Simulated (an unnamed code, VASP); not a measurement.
Two plane-wave programs on CsBr

```xyz
2
Lattice="0.0000 3.6758 3.6758 3.6758 0.0000 3.6758 3.6758 3.6758 0.0000" Properties=species:S:1:pos:R:3 pbc="T T T"
Cs    0.0000    0.0000    0.0000
Br    3.6758    3.6758    3.6758
```

Alike in both runs: task single point; functional PBEsol; k mesh 6 × 6 × 6; no spin polarisation.

```csv
,VASP,unnamed code
version,VASP 6.6.1,unnamed code
potentials or method,"VASP PAW PBE potentials, release 64 (Cs_sv, Br), cutoff 500 eV",PAW plane waves
occupations,"fermi-dirac, width 0.1 eV",fermi-dirac
valence electrons in the cell,16,16
```

|  | VASP | unnamed code | unnamed code less VASP |
| --- | --- | --- | --- |
| gap on the k mesh at the Fermi level (eV) | 4.18 | 4.19 | +0.011 |
| pressure (GPa) | -0.7 | -0.7 | -0.02 |

VASP's potentials were made for PBE, not for PBEsol.

Spin-orbit coupling is off throughout.
